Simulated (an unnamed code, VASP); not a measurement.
One calculation of B3F2, two programs

Contents of INCAR:

```
PREC = Accurate
ENCUT = 600
EDIFF = 1E-7
ISMEAR = 0
SIGMA = 0.1
LREAL = False
LASPH = True
NELM = 80
ALGO = Normal
ISIF = 3
LWAVE = False
LCHARG = False
GGA = PE
IBRION = 2
NSW = 90
EDIFFG = -0.04
```

Contents of KPOINTS:

```
regular mesh
0
Gamma
  6 6 6
```

File POSCAR:

```
B3F2
1.0
    3.7021922600      0.0000000000      0.0000000000
    0.0000000000      3.7021922600      0.0000000000
    0.0000000000      0.0000000000      3.7021922600
B F
3 2
Direct
    0.0000000000      0.5000000000      0.5000000000
    0.5000000000      0.0000000000      0.5000000000
    0.5000000000      0.5000000000      0.0000000000
    0.0000000000      0.0000000000      0.0000000000
    0.5000000000      0.5000000000      0.5000000000
```

Input for the unnamed code:

```yaml
crystal:
  lattice:
    - [3.70219226, 0.0, 0.0]
    - [0.0, 3.70219226, 0.0]
    - [0.0, 0.0, 3.70219226]
  atoms:
    - { symbol: B, position: [0.0, 0.5, 0.5] }
    - { symbol: B, position: [0.5, 0.0, 0.5] }
    - { symbol: B, position: [0.5, 0.5, 0.0] }
    - { symbol: F, position: [0.0, 0.0, 0.0] }
    - { symbol: F, position: [0.5, 0.5, 0.5] }
basis:
  ecutwfc: 420
kpoints:
  mp_grid: { grid: [6, 6, 6] }
hamiltonian:
  xc: pbe
scf:
  occupations: { method: gaussian, width: 0.1 }
  lower_state_search: "off"
output:
  forces: true
  stress: true
  eigenvalues: true
relax:
  adjacent_minimum: "off"
  f_tol: 0.04
  max_steps: 70
  cell: { stress_tol: 0.4 }
```

Alike in both runs: task relaxation of cell and atoms; functional PBE; k mesh 6 × 6 × 6; occupations gaussian, width 0.1 eV; no spin polarisation.

|  | VASP | unnamed code |
| --- | --- | --- |
| version | VASP 6.6.1 | unnamed code |
| potentials or method | VASP PAW PBE potentials, release 64 (B, F) | scalar-relativistic, plane waves, PAW |
| plane-wave cutoff (eV) | 600 | 420 |
| valence electrons in the cell | 23 | 23 |

The unnamed code gave:

| Property | Result |
| --- | --- |
| gap on the k mesh at the Fermi level, each at its own relaxed structure (eV) | none |
| relaxed volume (Å³/atom) | 14.23 |
| relaxed length of the cell vector where the two differ most in proportion (Å) | 4.144 |

Estimate VASP's values.

gap on the k mesh at the Fermi level, each at its own relaxed structure (eV): none; relaxed volume (Å³/atom): 14.11; relaxed length of the cell vector where the two differ most in proportion (Å): 4.132.

A gap of «none» marks a metal or a gap that the smearing closes.

Noted on VASP's run: the volume moved by over 15 %.

Run times:

|  | unnamed code | VASP |
| --- | --- | --- |
| wall time | 7.7 s | not given |
| run on | 1 thread | 1 core |
| processor | Intel Xeon Platinum 8488C (Sapphire Rapids) | Intel Xeon 8481C |
| launch command | `dft run input.yaml --threads 1 --pin off --max-ram 2560MiB --backend cpu --events-out ev --progress --plain --runs-dir out` | `mpirun -np 1 vasp_std > vasp.out` |

Each run was timed once on a host shared with other jobs, which can slow it. The unnamed code's time covers its whole relaxation, of 8 steps. The unnamed code was a development build. These times show the scale of the cost.
